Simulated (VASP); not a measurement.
A run of VASP 6.6.1 is set up as follows.

File INCAR:

```
PREC = Accurate
ENCUT = 600
EDIFF = 1E-6
ISMEAR = 0
SIGMA = 0.05
LREAL = F
LASPH = T
NELM = 100
ALGO = Normal
ISIF = 4
LWAVE = F
LCHARG = F
GGA = PS
IBRION = 2
NSW = 60
EDIFFG = -0.01
```

Contents of KPOINTS:

```
regular mesh
0
Gamma
  10 10 6
```

File POSCAR:

```
Th2S
1.0
    3.8807743509     -0.0000000001      0.0000000000
   -1.9403871754      3.3608491743      0.0000000000
    0.0000000000      0.0000000000      6.4790719978
Th S
2 1
Direct
    0.3333333333      0.6666666667      0.2644432743
    0.6666666667      0.3333333333      0.7355567257
    0.0000000000      0.0000000000      0.0000000000
```

Potentials or basis: VASP PAW PBE potentials, release 64 (Th, S).

The run is started by

```console
$ cat potpaw_PBE.64/Th/POTCAR potpaw_PBE.64/S/POTCAR > POTCAR
$ mpirun -np 1 vasp_std > vasp.out
```

Predict the band gap on the k mesh.

zero (bands 15 and 16 overlap by 0.60 eV).

Forces in eV/Å, atoms in the order of the input:
```
Th   0.000  0.000 -0.003
Th   0.000  0.000  0.003
S    0.000  0.000  0.000
```

Caveat: the PAW data sets were made with another functional, which shifts forces and pressure a little; spin-orbit coupling is left out, which moves the levels of the heavy elements.

Run time: the PBEsol cell relaxation behind this (3 atoms in its input) needed 3.3 min of wall time on one MPI rank of Intel Xeon Platinum 8488C (Sapphire Rapids). The host was shared with other jobs.
